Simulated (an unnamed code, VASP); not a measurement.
One calculation of Ti3H, two programs

The input INCAR:

```
ALGO = Normal
DIPOL = 0.5 0.5 0.308
EDIFF = 1E-6
ENCUT = 520
GGA = PE
IDIPOL = 3
ISIF = 2
ISMEAR = 0
LASPH = T
LCHARG = F
LDIPOL = T
LREAL = F
LWAVE = F
NBANDS = 47
NELM = 100
PREC = Accurate
SIGMA = 0.1
```

Contents of KPOINTS:

```
k-points
0
Gamma
  6 6 1
```

Contents of POSCAR:

```
Ti3H
1.0
    4.6037402164      0.0000000000      0.0000000000
   -2.3018701082      3.9869559799      0.0000000000
    0.0000000000      0.0000000000     22.4968206792
Ti H
6 2
Direct
    0.6666666667      0.3333333333      0.1778029019
    0.3333333333      0.6666666667      0.2195747837
    0.0000000000      0.0000000000      0.2613466656
    0.6666666667      0.3333333333      0.2980472718
    0.3333333333      0.6666666667      0.3304570052
    0.0000000000      0.0000000000      0.3776898434
    0.3717347261      1.0000000000      0.3976926699
    0.6282652739      1.0000000000      0.3976926699
```

Input for the unnamed code:

```yaml
crystal:
  lattice:
    - [4.6037402164, 0.0, 0.0]
    - [-2.3018701082, 3.9869559799, 0.0]
    - [0.0, 0.0, 22.4968206792]
  atoms:
    - { symbol: Ti, position: [0.6666666667, 0.3333333333, 0.1778029019] }
    - { symbol: Ti, position: [0.3333333333, 0.6666666667, 0.2195747837] }
    - { symbol: Ti, position: [0.0, 0.0, 0.2613466656] }
    - { symbol: Ti, position: [0.6666666667, 0.3333333333, 0.2980472718] }
    - { symbol: Ti, position: [0.3333333333, 0.6666666667, 0.3304570052] }
    - { symbol: Ti, position: [0.0, 0.0, 0.3776898434] }
    - { symbol: H, position: [0.3717347261, 1.0, 0.3976926699] }
    - { symbol: H, position: [0.6282652739, 1.0, 0.3976926699] }
basis:
  ecutwfc: 420
kpoints:
  mp_grid: { grid: [6, 6, 1] }
hamiltonian:
  xc: pbe
  pseudopotentials: { kind: paw, paw: { folder: soft_1 } }
scf:
  occupations: { method: gaussian, width: 0.1 }
output:
  forces: true
  eigenvalues: true
efield:
  axis: 3
  dipole_correction: true
  ramp_width: 0.04
```

Alike in both runs: task single point; functional PBE; k mesh 6 × 6 × 1; occupations gaussian, width 0.1 eV; no spin polarisation.

|  | VASP | unnamed code |
| --- | --- | --- |
| version | VASP 6.6.1 | unnamed code |
| potentials or method | VASP PAW PBE potentials, release 64 (Ti_sv, H) | scalar-relativistic, plane waves, PAW |
| plane-wave cutoff (eV) | 520 | 420 |
| valence electrons in the cell | 74 | 74 |

```tsv
	VASP	unnamed code	unnamed code less VASP
gap on the k mesh at the Fermi level (eV)	none	none	-
rms of the force components (eV/Å)	0.520	0.521	+0.0005
```

Atom by atom the forces differ by 0.007 eV/Å (rms over components). A gap of «none» marks a metal or a gap that the smearing closes. With one functional, cell and mesh, what is left measures potentials, basis and numerics.

Time and hardware:

- unnamed code: 39 s of wall time on 1 thread of an Arm Neoverse V1, started by `dft run input.yaml --threads 1 --pin off --max-ram 3072MiB --backend cpu --events-out ev --progress --plain --runs-dir out`.

Each time is that of a single run on a shared host, so it is rough. A time includes anything else that the run computed. The unnamed code was a development build. These times show the scale of the cost.
